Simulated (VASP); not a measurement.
# Fe (P6_3/mmc) in VASP: a series of runs

Fe is run at these levels: PBE; tasks: relaxation of shape and atoms at fixed volume, single point.

Program: VASP 6.6.1. These are calculated values, not measurements. Logs are shortened: lines on timing, memory, paths and dates and some standing lists are left out, and cuts for length are marked.

### 1 The cell of the first run

The structure is hexagonal, space group P6_3/mmc (No. 194). The conventional cell has a = 1.979 Å, b = 1.979 Å, c = 3.128 Å, α = 90.00°, β = 90.00°, γ = 120.00°. Within 2.6 Å of Fe (site symmetry -6m2) lie 12 Fe at 1.94 to 1.98 Å.

This isn't the form of Fe at room conditions, which is bcc.

### 2 Relaxation of shape and atoms at fixed volume, PBE, collinear spin, ferromagnetic start

INCAR

```
SYSTEM = Fe
PREC     = Accurate       ! precision mode
ENCUT    = 600            ! plane-wave cutoff, eV
EDIFF    = 1E-6           ! SCF threshold, eV
ISMEAR   = -1             ! smearing method
SIGMA    = 0.05           ! smearing width, eV
LREAL    = .FALSE.        ! projectors in reciprocal space
LASPH    = .TRUE.         ! aspherical terms in the spheres
NELM     = 150            ! most SCF steps
ALGO     = Normal         ! electronic algorithm
ISIF     = 4              ! what is computed and relaxed
LWAVE    = .FALSE.        ! write WAVECAR
LCHARG   = .FALSE.        ! write CHGCAR
ISPIN    = 2              ! spin polarisation
MAGMOM   = 2.5 2.5        ! initial moments
LORBIT   = 11             ! projections on sites
LMAXMIX  = 4              ! l up to which the mixer works
GGA      = PE             ! functional
IBRION   = 2              ! ionic algorithm
NSW      = 50             ! ionic steps
EDIFFG   = -0.005         ! ionic threshold
```

KPOINTS

```
regular mesh
0
G
  17 17 9
  0 0 0
```

POSCAR

```
Fe
1.0
    1.9789410921      0.0000000000      0.0000000000
   -0.9894705461      1.7138132583      0.0000000000
    0.0000000000      0.0000000000      3.1277030184
Fe
2
Direct
    0.3333333333      0.6666666667      0.2500000000
    0.6666666667      0.3333333333      0.7500000000
```

Potentials or basis: VASP PAW PBE potentials, release 64 (Fe).

Started as:

```
$ cat potpaw_PBE.64/Fe/POTCAR > POTCAR
$ mpirun -np 1 vasp_std > vasp.out
```

OUTCAR:

```text
SYSTEM = Fe
   PREC = Accurate
   ENCUT = 600
   EDIFF = 1E-6
   ISMEAR = -1
   LREAL = .FALSE.
   LASPH = .TRUE.
   NELM = 150
   ISIF = 4
   ISPIN = 2
   LORBIT = 11
   GGA = PE
   IBRION = 2
   NSW = 50
   EDIFFG = -0.005

 ion  position               nearest neighbor table
   1  0.333  0.667  0.250-   2 1.94   2 1.94   2 1.94   2 1.94   2 1.94   2 1.94   2 2.77   2 2.77
                             2 2.77   2 2.77   2 2.77   2 2.77
   2  0.667  0.333  0.750-   1 1.94   1 1.94   1 1.94   1 1.94   1 1.94   1 1.94   1 2.77   1 2.77
                             1 2.77   1 2.77   1 2.77   1 2.77

  LATTYP: Found a hexagonal cell.
 ALAT       =     1.9789410921
 C/A-ratio  =     1.5804932400

  Lattice vectors:

 A1 = (   1.9789410921,   0.0000000000,   0.0000000000)
 A2 = (  -0.9894705461,   1.7138132583,   0.0000000000)
 A3 = (   0.0000000000,   0.0000000000,   3.1277030184)

Analysis of symmetry for initial positions (statically):
=====================================================================
 Subroutine PRICEL returns:
 Original cell was already a primitive cell.

 Routine SETGRP: Setting up the symmetry group for a
 hexagonal supercell.

 Subroutine GETGRP returns: Found 24 space group operations
 (whereof 12 operations were pure point group operations)
 out of a pool of 24 trial point group operations.

The static configuration has the point symmetry D_3d.
 The point group associated with its full space group is D_6h.

Analysis of symmetry for dynamics (positions and initial velocities):
=====================================================================
 Subroutine PRICEL returns:
 Original cell was already a primitive cell.

 Routine SETGRP: Setting up the symmetry group for a
 hexagonal supercell.

 Subroutine GETGRP returns: Found 24 space group operations
 (whereof 12 operations were pure point group operations)
 out of a pool of 24 trial point group operations.

The dynamic configuration has the point symmetry D_3d.
 The point group associated with its full space group is D_6h.

Analysis of structural, dynamic, and magnetic symmetry:
=====================================================================
 Subroutine PRICEL returns:
 Original cell was already a primitive cell.

 Routine SETGRP: Setting up the symmetry group for a
 hexagonal supercell.

 Subroutine GETGRP returns: Found 24 space group operations
 (whereof 12 operations were pure point group operations)
 out of a pool of 24 trial point group operations.

The overall configuration has the point symmetry D_3d.
 The point group associated with its full space group is D_6h.

 Subroutine INISYM returns: Found 24 space group operations
 (whereof 12 operations are pure point group operations),
 and found     1 'primitive' translations
[... 131 lines left out ...]
 NGX is ok and might be reduce to    16

--------------------------------------- Ionic step        1  -------------------------------------------

 number of electron      16.0000004 magnetization      -0.0000120

 number of electron      16.0000004 magnetization       0.0000077

 Free energy of the ion-electron system (eV)
  ---------------------------------------------------
  ext. energy  EPLUGINS =         0.00000000
  ---------------------------------------------------
  free energy    TOTEN  =        -2.61869782 eV

  energy without entropy =       -2.60794965  energy(sigma->0) =       -2.61332373

------------------------ aborting loop because EDIFF is reached ----------------------------------------

  FORCE on cell =-STRESS in cart. coord.  units (eV):
  Direction    XX          YY          ZZ          XY          YZ          ZX
  --------------------------------------------------------------------------------------
  -------------------------------------------------------------------------------------
  Total       52.5809911     52.5809911     54.0337759     -0.0000000      0.0000000      0.0000000
  in kB     7941.7731203   7941.7731199   8161.2000892     -0.0000002      0.0000000      0.0000000
  external PRESSURE =    8014.9154431 kB  Pullay stress =       0.0000000 kB
[... 99 lines left out ...]
--------------------------------------- Ionic step        4  -------------------------------------------

 number of electron      16.0000001 magnetization       0.0000001

 Free energy of the ion-electron system (eV)
  ---------------------------------------------------
  ext. energy  EPLUGINS =         0.00000000
  ---------------------------------------------------
  free energy    TOTEN  =        -2.62321540 eV

  energy without entropy =       -2.61287667  energy(sigma->0) =       -2.61804603

 E-fermi :  17.4470     XC(G=0): -18.0126

 val. band max:       17.4389413573   @ k =   0.2941   0.1176   0.0000
 cond. band min:      17.4833260769   @ k =   0.4118   0.0000   0.3333
 fundamental gap:      0.0443847196
 Fermi energy:        17.4470277500

 spin component 1

 k-point     1 :       0.0000    0.0000    0.0000
  band No.  band energies     occupation
      1       5.3377      1.00000
      2       6.7273      1.00000
      3      12.9180      1.00000
      4      12.9180      1.00000
      5      13.2040      1.00000
      6      14.1890      1.00000
      7      14.1890      1.00000
      8      15.2393      1.00000
      9      15.2393      1.00000
     10      19.0631      0.00000
     11      19.0631      0.00000
     12      19.7939      0.00000
     13      35.9118      0.00000
     14      44.2637      0.00000
[... 403 lines left out ...]
      4       9.7664      1.00000
      5      12.4431      1.00000
      6      13.5793      1.00000
      7      14.9297      1.00000
      8      15.9294      1.00000
      9      17.6226      0.02902
     10      19.3564      0.00000
     11      19.6588      0.00000
     12      31.7327      0.00000
     13      35.3681      0.00000
     14      40.1696      0.00000
     15      42.6151      0.00000

 [... further k-points ...]

 spin component 2

 k-point     1 :       0.0000    0.0000    0.0000
  band No.  band energies     occupation
      1       5.3377      1.00000
      2       6.7273      1.00000
      3      12.9180      1.00000
      4      12.9180      1.00000
      5      13.2040      1.00000
      6      14.1890      1.00000
      7      14.1890      1.00000
      8      15.2393      1.00000
      9      15.2393      1.00000
     10      19.0631      0.00000
     11      19.0631      0.00000
     12      19.7939      0.00000
     13      35.9118      0.00000
     14      44.2637      0.00000
[... 444 lines left out ...]
  FREE ENERGIE OF THE ION-ELECTRON SYSTEM (eV)
  ---------------------------------------------------
  free  energy   TOTEN  =        -2.6232153962 eV

  energy  without entropy=       -2.6128766665  energy(sigma->0) =       -2.61804603

 reached required accuracy - stopping structural energy minimisation

 total charge

# of ion       s       p       d       tot
------------------------------------------
    1        0.992   1.552   7.807  10.352
    2        0.992   1.552   7.807  10.352
--------------------------------------------------
tot          1.984   3.105  15.614  20.703

 magnetization (x)

# of ion       s       p       d       tot
------------------------------------------
    1       -0.000  -0.000  -0.000  -0.000
    2       -0.000  -0.000  -0.000  -0.000
--------------------------------------------------
tot         -0.000  -0.000  -0.000  -0.000
```

OSZICAR:

```text
N       E                     dE             d eps       ncg     rms          rms(c)
DAV:   1     0.902145503430E+02    0.90215E+02   -0.81679E+03 10740   0.183E+03
DAV:   2     0.175740533730E+00   -0.90039E+02   -0.80064E+02  9942   0.271E+02
DAV:   3    -0.210213525416E+01   -0.22779E+01   -0.22377E+01 11545   0.577E+01
DAV:   4    -0.211492710316E+01   -0.12792E-01   -0.12789E-01 12455   0.386E+00
[... 28 lines left out ...]
DAV:   7    -0.262321463342E+01    0.96220E-07   -0.12623E-07  5405   0.561E-03
   3 F= -.26232146E+01 E0= -.26180468E+01  d E =-.451681E-02  mag=    -0.0000
       N       E                     dE             d eps       ncg     rms          rms(c)
DAV:   1    -0.262321618459E+01   -0.14550E-05   -0.73572E-05 11563   0.810E-02    0.821E-03
DAV:   2    -0.262321539620E+01    0.78839E-06   -0.11698E-06  9116   0.170E-02
   4 F= -.26232154E+01 E0= -.26180460E+01  d E =-.451758E-02  mag=    -0.0000
```

CONTCAR:

```text
Fe
   1.00000000000000
     1.9728878946643817   -0.0000000000192341    0.0000000000000000
    -0.9864439473986952    1.7085710355220793   -0.0000000000000000
     0.0000000000000000    0.0000000000000000    3.1469252442842883
  Fe
     2
Direct
     0.3333333332999970    0.6666666667000030    0.2500000000000000
     0.6666666667000030    0.3333333332999970    0.7500000000000000

  0.00000000E+00  0.00000000E+00  0.00000000E+00
  0.00000000E+00  0.00000000E+00  0.00000000E+00
```

It took 61 s on 1 thread of Intel Xeon 6975P-C (Granite Rapids), shared host; peak memory 0.17 GiB.

The run converged, but its numbers aren't listed here, since they failed a check.

Caveat: atoms lie so close that the PAW spheres overlap strongly, which falsifies energies and pressures; the moments typed at the start vanished in this run.

### 3 Relaxation of shape and atoms at fixed volume, PBE, collinear spin, ferromagnetic start

This run uses another cell than the first one, of 6.12 Å³/atom.

INCAR

```
SYSTEM = Fe
PREC = Accurate
ENCUT = 600
EDIFF = 1E-6
ISMEAR = -1
SIGMA = 0.05
LREAL = .FALSE.
LASPH = .TRUE.
NELM = 150
ALGO = Normal
ISIF = 4
LWAVE = .FALSE.
LCHARG = .FALSE.
ISPIN = 2
MAGMOM = 2.5 2.5
LORBIT = 11
LMAXMIX = 4
GGA = PE
IBRION = 2
NSW = 50
EDIFFG = -0.005
```

KPOINTS

```
Automatic mesh
0
G
  17 17 9
  0 0 0
```

POSCAR

```
Fe
1.0
    2.0756247255      0.0000000000      0.0000000000
   -1.0378123628      1.7975437410      0.0000000000
    0.0000000000      0.0000000000      3.2805108474
Fe
2
Direct
    0.3333333333      0.6666666667      0.2500000000
    0.6666666667      0.3333333333      0.7500000000
```

Potentials or basis: VASP PAW PBE potentials, release 64 (Fe).

Started as:

```
$ cat potpaw_PBE.64/Fe/POTCAR > POTCAR
$ mpirun -np 1 vasp_std > vasp.out
```

It took 76 s on 1 thread of Intel Xeon 6975P-C (Granite Rapids), shared host; peak memory 0.17 GiB.

Results (log left out):

| Quantity | Value |
| --- | --- |
| Free energy | -8.9105 eV |
| Energy gained by relaxing | 1.2 meV/atom |
| Ionic steps | 3 |
| Pressure after relaxing | 463.6 GPa |
| Band gap on the k mesh | zero (filled and empty bands overlap) |
| Net moment | 0.00 μB per cell |

The path:
```tsv
step	energy change (eV)	largest force (eV/Å)	pressure (GPa)	volume (Å³)
1	0.0000	0.0000	463.68	12.24
2	0.0108	0.0000	463.62	12.24
3	-0.0025	0.0000	463.57	12.24
```

Final structure:
```cif
data_structure
_symmetry_space_group_name_H-M 'P 1'
_symmetry_Int_Tables_number 1
_cell_length_a 2.0705
_cell_length_b 2.0705
_cell_length_c 3.2967
_cell_angle_alpha 90.000
_cell_angle_beta 90.000
_cell_angle_gamma 120.000
_cell_volume 12.24
loop_
_atom_site_label
_atom_site_type_symbol
_atom_site_fract_x
_atom_site_fract_y
_atom_site_fract_z
_atom_site_occupancy
Fe1 Fe 0.33333 0.66667 0.25000 1
Fe2 Fe 0.66667 0.33333 0.75000 1
```

Levels at points of the mesh, in eV from the Fermi level:
Spin up:
```csv
k point,band 5,band 6,band 7,band 8,band 9,band 10,band 11,band 12
"(0.00, 0.00, 0.00)",-3.37,-2.58,-2.58,-1.76,-1.76,1.40,1.40,1.51
```
Spin down:
| k point | band 5 | band 6 | band 7 | band 8 | band 9 | band 10 | band 11 | band 12 |
| --- | --- | --- | --- | --- | --- | --- | --- | --- |
| (0.00, 0.00, 0.00) | -3.37 | -2.58 | -2.58 | -1.76 | -1.76 | 1.40 | 1.40 | 1.51 |

Caveat: the moments typed at the start vanished in this run.

### 4 Single point, PBE, collinear spin, ferromagnetic start

This run uses another cell than the first one, of 6.12 Å³/atom.

INCAR

```
PREC     = Accurate       # precision mode
ENCUT    = 690            # plane-wave cutoff, eV
EDIFF    = 1E-6           # SCF threshold, eV
ISMEAR   = -1             # smearing method
SIGMA    = 0.05           # smearing width, eV
LREAL    = False          # projectors in reciprocal space
LASPH    = True           # aspherical terms in the spheres
NELM     = 200            # most SCF steps
ALGO     = Normal         # electronic algorithm
ISIF     = 2              # what is computed and relaxed
LWAVE    = False          # write WAVECAR
LCHARG   = False          # write CHGCAR
ISPIN    = 2              # spin polarisation
MAGMOM   = 2.5 2.5        # initial moments
LORBIT   = 11             # projections on sites
LMAXMIX  = 4              # l up to which the mixer works
GGA      = PE             # functional
NBANDS   = 27             # bands
GGA_COMPAT= False
```

KPOINTS

```
Automatic mesh
0
Gamma
  17 17 9
```

POSCAR

```
Fe
1.0
    2.0696880635      0.0000000000      0.0000000000
   -1.0348440318      1.7924024409      0.0000000000
    0.0000000000      0.0000000000      3.2993573739
Fe
2
Direct
    0.3333333333      0.6666666667      0.2500000000
    0.6666666667      0.3333333333      0.7500000000
```

Potentials or basis: VASP PAW PBE potentials, release 64 (Fe_sv).

Started as:

```
$ cat potpaw_PBE.64/Fe_sv/POTCAR > POTCAR
$ mpirun -np 1 vasp_std > vasp.out
```

Wall time 1.9 min (1 thread of Intel Xeon Platinum 8259CL at 2.50GHz (Skylake/Cascade Lake), shared host); peak memory 0.22 GiB.

Results (log left out):

```
Free energy                                           : -9.2176 eV
Pressure                                              : 457.4 GPa
Band gap on the k mesh                                : zero (filled and empty bands overlap)
Net moment                                            : 0.00 μB per cell
Valence electrons inside the program's atomic spheres : Fe 14.55
```

Stress tensor (GPa, compression positive):
```
457.43   0.00   0.00
  0.00 457.43   0.00
  0.00   0.00 457.23
```

Levels at points of the mesh, in eV from the Fermi level:
Spin up:
| k point | band 14 | band 15 | band 16 | band 17 | band 18 | band 19 |
| --- | --- | --- | --- | --- | --- | --- |
| (0.00, 0.00, 0.00) | -2.57 | -2.57 | -1.74 | -1.74 | 1.40 | 1.40 |
Spin down:
```csv
k point,band 13,band 14,band 15,band 16,band 17,band 18,band 19,band 20
"(0.00, 0.00, 0.00)",-3.36,-2.57,-2.57,-1.74,-1.74,1.40,1.40,1.54
```

Caveat: the cell stands under pressure; the moments typed at the start vanished in this run.

The gap in the log of VASP goes by the Fermi energy; the results here count the filled bands.